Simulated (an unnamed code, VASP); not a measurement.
# Cs: VASP beside the unnamed code

```
Cs
1.0
     5.47651    0.00000    0.00000
    -2.73826    4.74280    0.00000
     0.00000    0.00000    9.56458
Cs
2
Direct
  0.33333 0.66667 0.25000
  0.66667 0.33333 0.75000
```

Alike in both runs: task single point; functional r2SCAN; k mesh 6 × 6 × 2; occupations gaussian, width 0.15 eV; no spin polarisation.

|  | VASP | unnamed code |
| --- | --- | --- |
| version | VASP 6.6.1 | unnamed code |
| potentials or method | VASP PAW PBE potentials, release 64 (Cs_sv) | scalar-relativistic, plane waves, PAW |
| plane-wave cutoff (eV) | 520 | 500 |
| valence electrons in the cell | 18 | 18 |

|  | VASP | unnamed code | unnamed code less VASP |
| --- | --- | --- | --- |
| gap on the k mesh at the Fermi level (eV) | none | none | - |
| pressure (GPa) | 0.0 | 0.0 | 0.00 |
| traceless stress, the component that is largest in VASP (GPa) | -0.25 | -0.25 | 0.000 |

VASP's potentials were made for PBE, not for r2SCAN. A gap of «none» marks a metal or a gap that the smearing closes.

Neither program's run includes spin-orbit coupling.

Time and hardware:

- unnamed code: 17 s of wall time on 1 thread of an Arm Neoverse N1, started by `dft run input.yaml --threads 1 --pin off --max-ram 1536MiB --backend cpu --events-out ev --progress --plain --runs-dir out`.

Each time is that of a single run on a host shared with other jobs, which can slow it. A time includes anything else that the run computed. The unnamed code was a development build.
